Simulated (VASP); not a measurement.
# AlRu (Pm-3m) in VASP: single point with PBEsol

Aim: the single point of AlRu with PBEsol.

All numbers are computed with VASP 6.6.1; they aren't measurements. Logs are shortened: lines on timing, memory, paths and dates and some standing lists are left out, and cuts for length are marked.

## Step 1: The cell of the first run

Symmetry: Pm-3m, No. 221, cubic system. Conventional cell: a = 2.977 Å, b = 2.977 Å, c = 2.977 Å, α = 90.00°, β = 90.00°, γ = 90.00°. Al (site symmetry m-3m) has 8 Ru at 2.58 Å and 6 Al at 2.98 Å within 3.4 Å. Ru (site symmetry m-3m) has 8 Al at 2.58 Å and 6 Ru at 2.98 Å within 3.4 Å.

## Step 2: Single point, PBEsol

The input, INCAR:

```
PREC = Accurate
ENCUT = 500
EDIFF = 1E-6
ISMEAR = -1
SIGMA = 0.08
LREAL = False
LASPH = True
NELM = 120
ALGO = Normal
ISIF = 2
LWAVE = False
LCHARG = False
GGA = PS
NBANDS = 16
GGA_COMPAT = False
```

The input, KPOINTS:

```
regular mesh
0
Gamma
  14 14 14
```

The input, POSCAR:

```
AlRu
1.0
    2.9769014272      0.0000000000      0.0000000000
    0.0000000000      2.9769014272      0.0000000000
    0.0000000000      0.0000000000      2.9769014272
Al Ru
1 1
Direct
    0.0000000000      0.0000000000      0.0000000000
    0.5000000000      0.5000000000      0.5000000000
```

Potentials or basis: VASP PAW PBE potentials, release 64 (Al, Ru_pv).

Command:

```console
cat potpaw_PBE.64/Al/POTCAR potpaw_PBE.64/Ru_pv/POTCAR > POTCAR
mpirun -np 1 vasp_std > vasp.out
```

OUTCAR:

```text
PREC = Accurate
   ENCUT = 500
   EDIFF = 1E-6
   ISMEAR = -1
   LREAL = False
   LASPH = True
   NELM = 120
   ISIF = 2
   GGA = PS

 ion  position               nearest neighbor table
   1  0.000  0.000  0.000-   2 2.58   2 2.58   2 2.58   2 2.58   2 2.58   2 2.58   2 2.58   2 2.58

   2  0.500  0.500  0.500-   1 2.58   1 2.58   1 2.58   1 2.58   1 2.58   1 2.58   1 2.58   1 2.58

  LATTYP: Found a simple cubic cell.
 ALAT       =     2.9769014272

  Lattice vectors:

 A1 = (   2.9769014272,   0.0000000000,   0.0000000000)
 A2 = (   0.0000000000,   2.9769014272,   0.0000000000)
 A3 = (   0.0000000000,   0.0000000000,   2.9769014272)

Analysis of symmetry for initial positions (statically):
=====================================================================
 Subroutine PRICEL returns:
 Original cell was already a primitive cell.

 Routine SETGRP: Setting up the symmetry group for a
 simple cubic supercell.

 Subroutine GETGRP returns: Found 48 space group operations
 (whereof 48 operations were pure point group operations)
 out of a pool of 48 trial point group operations.

The static configuration has the point symmetry O_h .

Analysis of symmetry for dynamics (positions and initial velocities):
=====================================================================
 Subroutine PRICEL returns:
 Original cell was already a primitive cell.

 Routine SETGRP: Setting up the symmetry group for a
 simple cubic supercell.

 Subroutine GETGRP returns: Found 48 space group operations
 (whereof 48 operations were pure point group operations)
 out of a pool of 48 trial point group operations.

The dynamic configuration has the point symmetry O_h .

 Subroutine INISYM returns: Found 48 space group operations
 (whereof 48 operations are pure point group operations),
 and found     1 'primitive' translations

----------------------------------------------------------------------------------------

                                     Primitive cell

  volume of cell :      26.3811

  direct lattice vectors                    reciprocal lattice vectors
     2.976901427  0.000000000  0.000000000     0.335919756  0.000000000  0.000000000
     0.000000000  2.976901427  0.000000000     0.000000000  0.335919756  0.000000000
     0.000000000  0.000000000  2.976901427     0.000000000  0.000000000  0.335919756

  length of vectors
     2.976901427  2.976901427  2.976901427     0.335919756  0.335919756  0.335919756

  position of ions in fractional coordinates (direct lattice)
     0.000000000  0.000000000  0.000000000
     0.500000000  0.500000000  0.500000000

  ion indices of the primitive-cell ions
   primitive index   ion index
                 1           1
                 2           2

----------------------------------------------------------------------------------------

 KPOINTS: regular mesh

Automatic generation of k-mesh.
 Grid dimensions read from file:
 generate k-points for:   14   14   14

 Generating k-lattice:

  Cartesian coordinates                     Fractional coordinates (reciprocal lattice)
     0.023994268  0.000000000  0.000000000     0.071428571  0.000000000  0.000000000
     0.000000000  0.023994268  0.000000000     0.000000000  0.071428571  0.000000000
     0.000000000  0.000000000  0.023994268     0.000000000  0.000000000  0.071428571

  Length of vectors
     0.023994268  0.023994268  0.023994268

  Shift w.r.t. Gamma in fractional coordinates (k-lattice)
     0.000000000  0.000000000  0.000000000

 Subroutine IBZKPT returns following result:
 ===========================================

 Found    120 irreducible k-points:

 Following reciprocal coordinates:
            Coordinates               Weight
  0.000000  0.000000  0.000000      1.000000
  0.071429  0.000000  0.000000      6.000000
  0.142857  0.000000  0.000000      6.000000
  0.214286  0.000000  0.000000      6.000000
  0.285714  0.000000  0.000000      6.000000
  0.357143  0.000000  0.000000      6.000000
[... 16 lines left out ...]
  0.285714  0.214286  0.000000     24.000000
  0.357143  0.214286  0.000000     24.000000
 [... further k-points ...]
   k-points           NKPTS =    120   k-points in BZ     NKDIM =    120   number of bands    NBANDS=     16
   number of dos      NEDOS =    301   number of ions     NIONS =      2
   total plane-waves  NPLWV =  13824
   dimension x,y,z NGX =    24 NGY =   24 NGZ =   24
   dimension x,y,z NGXF=    48 NGYF=   48 NGZF=   48
   ions per type =               1   1
   NGX,Y,Z   is equivalent  to a cutoff of  13.40, 13.40, 13.40 a.u.
   NGXF,Y,Z  is equivalent  to a cutoff of  26.81, 26.81, 26.81 a.u.
 SYSTEM =  unknown system
   PREC   = accura    normal or accurate (medium, high low for compatibility)
   ISTART =      0    job   : 0-new  1-cont  2-samecut
   ICHARG =      2    charge: 1-file 2-atom 10-const
   ISPIN  =      1    spin polarized calculation?
   LNONCOLLINEAR =      F non collinear calculations
   LSORBIT =      F    spin-orbit coupling
   LASPH  =      T    aspherical Exc in radial PAW
   ENCUT  =  500.0 eV  36.75 Ry    6.06 a.u.   5.43  5.43  5.43*2*pi/ulx,y,z
   NELM   =    120;   NELMIN=  2; NELMDL= -5     # of ELM steps
   EDIFF  = 0.1E-05   stopping-criterion for ELM
   LREAL  =      F    real-space projection
   EDIFFG = 0.1E-04   stopping-criterion for IOM
   NSW    =      0    number of steps for IOM
   IBRION =     -1    ionic relax: 0-MD 1-quasi-New 2-CG
   NFREE  =      0    steps in history (QN), initial steepest desc. (CG)
   ISIF   =      2    stress and relaxation
   ISYM   =      2    0-nonsym 1-usesym 2-fastsym
   POTIM  = 0.5000    time-step for ionic-motion
   TEBEG  =    0.0;   TEEND  =   0.0 temperature during run
   PSTRESS=    0.0 pullay stress
   NELECT =      17.0000    total number of electrons
   NUPDOWN=      -1.0000    fix difference up-down
   EMIN   =  10.00;   EMAX   =-10.00  energy-range for DOS
   EFERMI =   0.00;   METHOD = LEGACY
   ISMEAR =    -1;   SIGMA  =   0.08  broadening in eV -4-tet -1-fermi 0-gaus
   EFERMI_NEDOS =   21; number of points for ismear=-14 and -15
   IALGO  =     38    algorithm
   IMIX   =      4    mixing-type and parameters
     AMIX     =   0.40;   BMIX     =  1.00
     AMIX_MAG =   1.60;   BMIX_MAG =  1.00
  volume/ion in A,a.u.               =      13.19        89.01
  Fermi-wavevector in a.u.,A,eV,Ry     =   1.414035  2.672138 27.204763  1.999494
  Thomas-Fermi vector in A             =   2.535618
   LORBIT       =      0    0 simple, 1 ext, 2 COOP (PROOUT), +10 PAW based schemes
   GGA     = PS    functional components
   LHFCALC =     F    Hartree Fock is set to
   AEXX    =    0.0000 exact exchange contribution
   IVDW    =     0    specifies the selected vdW correction
   LEPSILON=     F    determine dielectric tensor
   LRPA    =     F    only Hartree local field effects (RPA)
 non-spin polarized calculation
  energy-cutoff  :      500.00
  volume of cell :       26.38
 maximum number of plane-waves:       691
 NGX is ok and might be reduce to    24

 number of electron      16.9999996 magnetization

 Free energy of the ion-electron system (eV)
  ---------------------------------------------------
  ext. energy  EPLUGINS =         0.00000000
  ---------------------------------------------------
  free energy    TOTEN  =       -15.53237858 eV

  energy without entropy =      -15.49693672  energy(sigma->0) =      -15.51465765

 E-fermi :  10.8141     XC(G=0): -12.7633

 val. band max:       10.7961574489   @ k =   0.5000   0.2857   0.1429
 cond. band min:      10.8167017433   @ k =   0.1429   0.0714   0.0714
 fundamental gap:      0.0205442944
 Fermi energy:        10.8141214605

 k-point     1 :       0.0000    0.0000    0.0000
  band No.  band energies     occupation
      1     -30.9067      2.00000
      2     -30.9067      2.00000
      3     -30.9067      2.00000
      4       1.0355      2.00000
      5       7.1360      2.00000
      6       7.1360      2.00000
[... 8 lines left out ...]
     15      22.8069      0.00000
     16      26.1672      0.00000

 k-point     2 :       0.0714    0.0000    0.0000
  band No.  band energies     occupation
      1     -30.9179      2.00000
      2     -30.9058      2.00000
      3     -30.9058      2.00000
      4       1.1351      2.00000
      5       7.1712      2.00000
      6       7.1724      2.00000
[... 8 lines left out ...]
     15      22.8076      0.00000
     16      26.4748      0.00000

 k-point     3 :       0.1429    0.0000    0.0000
  band No.  band energies     occupation
      1     -30.9492      2.00000
      2     -30.9031      2.00000
      3     -30.9031      2.00000
      4       1.4292      2.00000
      5       7.2536      2.00000
      6       7.2723      2.00000
[... 8 lines left out ...]
     15      22.9872      0.00000
     16      27.4438      0.00000

 k-point     4 :       0.2143    0.0000    0.0000
  band No.  band energies     occupation
      1     -30.9941      2.00000
      2     -30.8993      2.00000
      3     -30.8993      2.00000
      4       1.9039      2.00000
      5       7.2913      2.00000
      6       7.4251      2.00000
[... 8 lines left out ...]
     15      23.5380      0.00000
     16      28.0822      0.00000
[... 324 lines left out ...]
 k-point    22 :       0.2143    0.2143    0.0000
  band No.  band energies     occupation
      1     -30.9878      2.00000
      2     -30.9827      2.00000
      3     -30.8919      2.00000
      4       2.6981      2.00000
      5       7.4266      2.00000
      6       7.7936      2.00000
[... 8 lines left out ...]
     15      25.5030      0.00000
     16      25.7535      0.00000

 k-point    23 :       0.2857    0.2143    0.0000
  band No.  band energies     occupation
      1     -31.0341      2.00000
      2     -30.9801      2.00000
      3     -30.8876      2.00000
      4       3.2618      2.00000
      5       7.2451      2.00000
      6       7.9983      2.00000
[... 8 lines left out ...]
     15      24.6344      0.00000
     16      26.2249      0.00000

 k-point    24 :       0.3571    0.2143    0.0000
  band No.  band energies     occupation
      1     -31.0777      2.00000
      2     -30.9756      2.00000
      3     -30.8838      2.00000
      4       3.9200      2.00000
      5       6.8088      2.00000
      6       8.1916      2.00000
[... 8 lines left out ...]
     15      23.5047      0.00000
     16      25.2705      0.00000

 [... further k-points ...]
[... 5 lines left out ...]
  --------------------------------------------------------------------------------------
  -------------------------------------------------------------------------------------
  Total        0.0107963      0.0107963      0.0107963      0.0000000     -0.0000000      0.0000000
  in kB        0.6556830      0.6556830      0.6556830      0.0000000     -0.0000000      0.0000000
  external PRESSURE =       0.6556830 kB  Pullay stress =       0.0000000 kB

 VOLUME and BASIS-vectors are now :
 -----------------------------------------------------------------------------
  energy-cutoff  :      500.00
  volume of cell :       26.38
      direct lattice vectors                 reciprocal lattice vectors
     2.976901427  0.000000000  0.000000000     0.335919756  0.000000000  0.000000000
     0.000000000  2.976901427  0.000000000     0.000000000  0.335919756  0.000000000
     0.000000000  0.000000000  2.976901427     0.000000000  0.000000000  0.335919756

 POSITION                                       TOTAL-FORCE (eV/Angst)
 -----------------------------------------------------------------------------------
      0.00000      0.00000      0.00000         0.000000      0.000000      0.000000
      1.48845      1.48845      1.48845         0.000000      0.000000      0.000000
 -----------------------------------------------------------------------------------
    total drift:                                0.000000     -0.000000     -0.000000

  FREE ENERGIE OF THE ION-ELECTRON SYSTEM (eV)
  ---------------------------------------------------
  free  energy   TOTEN  =       -15.5323785778 eV

  energy  without entropy=      -15.4969367154  energy(sigma->0) =      -15.51465765
```

Run time: 72 s. Hardware: 1 thread of Intel Xeon 8481C, shared host; peak memory 0.17 GiB.

What came out:

```
Free energy            : -15.5324 eV
Pressure               : 0.1 GPa
Band gap on the k mesh : zero (an odd number of electrons rules out a gap without spin polarisation)
```

Levels at points of the mesh, in eV from the Fermi level:
| k point | band 5 | band 6 | band 7 | band 8 | band 9 | band 10 | band 11 | band 12 | band 13 | band 14 |
| --- | --- | --- | --- | --- | --- | --- | --- | --- | --- | --- |
| (0.00, 0.00, 0.00) | -3.68 | -3.68 | 0.19 | 0.19 | 0.19 | 6.14 | 6.14 | 6.14 | 11.08 | 11.08 |
| (0.50, 0.00, 0.00) | -5.51 | -2.86 | -1.64 | -1.64 | 0.45 | 2.33 | 7.43 | 11.07 | 11.07 | 11.99 |
| (0.50, 0.50, 0.00) | -3.16 | -1.39 | -1.39 | -1.20 | -1.20 | 1.56 | 5.37 | 6.42 | 10.71 | 12.00 |
| (0.50, 0.50, 0.50) | -4.72 | -4.72 | 1.66 | 1.66 | 2.68 | 4.13 | 4.13 | 4.13 | 8.71 | 8.71 |

Caveat: the PAW data sets were made with another functional, which shifts forces and pressure a little.

The gap in the log of VASP goes by the Fermi energy; the results here count the filled bands.